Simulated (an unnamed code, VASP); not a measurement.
Two plane-wave programs on AlV2C

Contents of POSCAR:

```
AlV2C
1.0
    2.9987682306      0.0000000000      0.0000000000
   -1.4993841153      2.5970094677      0.0000000000
    0.0000000000      0.0000000000     13.6093433409
Al V C
2 4 2
Direct
    0.3333333300      0.6666666700      0.2500000000
    0.6666666700      0.3333333300      0.7500000000
    0.3333333300      0.6666666700      0.5863842200
    0.6666666700      0.3333333300      0.4136157800
    0.6666666700      0.3333333300      0.0863842200
    0.3333333300      0.6666666700      0.9136157800
    0.0000000000      0.0000000000      0.0000000000
    0.0000000000      0.0000000000      0.5000000000
```

INCAR.step1

```
PREC = Accurate ; ENCUT = 520
ISMEAR = 0 ; SIGMA = 0.05
LREAL = False ; LASPH = True
NELM = 100 ; NBANDS = 43
GGA = PE ; ALGO = Normal
EDIFF = 1E-4 ; LWAVE = True
LCHARG = False
```

Contents of INCAR.step2:

```
PREC = Accurate ; ENCUT = 520
EDIFF = 1E-7 ; ISMEAR = 0
SIGMA = 0.05 ; LREAL = False
LASPH = True ; NELM = 100
ALGO = Normal ; ISIF = 2
LWAVE = False ; LCHARG = False
METAGGA = R2SCAN ; LMIXTAU = True
NBANDS = 43 ; ISTART = 1
```

Contents of KPOINTS:

```
regular mesh
0
Gamma
  15 15 4
```

Input for the unnamed code:

```yaml
crystal:
  lattice:
    - [2.9987682306, 0.0, 0.0]
    - [-1.4993841153, 2.5970094677, 0.0]
    - [0.0, 0.0, 13.6093433409]
  atoms:
    - { symbol: Al, position: [0.33333333, 0.66666667, 0.25] }
    - { symbol: Al, position: [0.66666667, 0.33333333, 0.75] }
    - { symbol: V, position: [0.33333333, 0.66666667, 0.58638422] }
    - { symbol: V, position: [0.66666667, 0.33333333, 0.41361578] }
    - { symbol: V, position: [0.66666667, 0.33333333, 0.08638422] }
    - { symbol: V, position: [0.33333333, 0.66666667, 0.91361578] }
    - { symbol: C, position: [0.0, 0.0, 0.0] }
    - { symbol: C, position: [0.0, 0.0, 0.5] }
basis:
  ecutwfc: 500
  fft_grid_basis: typed
kpoints:
  mp_grid: { grid: [15, 15, 4] }
hamiltonian:
  xc: r2scan
scf:
  occupations: { method: gaussian, width: 0.05 }
output:
  forces: true
  stress: true
  eigenvalues: true
  bader: true
  write_density: true
  volumetric_format: npy
  elf: true
```

Alike in both runs: task single point; functional r2SCAN; k mesh 15 × 15 × 4; occupations gaussian, width 0.05 eV; no spin polarisation.

```csv
,VASP,unnamed code
version,VASP 6.6.1,unnamed code
potentials or method,"VASP PAW PBE potentials, release 64 (Al, V_sv, C)","scalar-relativistic, plane waves, PAW"
plane-wave cutoff (eV),520,500
valence electrons in the cell,66,66
```

The unnamed code gave:

```
gap on the k mesh at the Fermi level (eV)                     : none
pressure (GPa)                                                : -20.0
traceless stress, the component that is largest in VASP (GPa) : -0.51
rms of the force components (eV/Å)                            : 0.487
```

Q: Estimate VASP's values.

A: gap on the k mesh at the Fermi level (eV): none; pressure (GPa): -19.7; traceless stress, the component that is largest in VASP (GPa): -0.49; rms of the force components (eV/Å): 0.456.

VASP's potentials were made for PBE, not for r2SCAN. Atom by atom the forces differ by 0.031 eV/Å (rms over components). A gap of «none» marks a metal or a gap that the smearing closes.

Run times:

|  | unnamed code | VASP |
| --- | --- | --- |
| wall time | 90 s | not given |
| run on | 2 threads | 1 core |
| processor | Arm Neoverse N1 | Intel Xeon Platinum 8488C (Sapphire Rapids) |
| launch command | `dft run input.yaml --threads 2 --pin off --max-ram 4096MiB --backend cpu --events-out ev --progress --plain --runs-dir out` | `mpirun -np 1 vasp_std > vasp.out` |

Each time is that of a single run on a host shared with other jobs, which can slow it. A run may also have computed things that aren't shown. The unnamed code was a development build. These times show the scale of the cost.
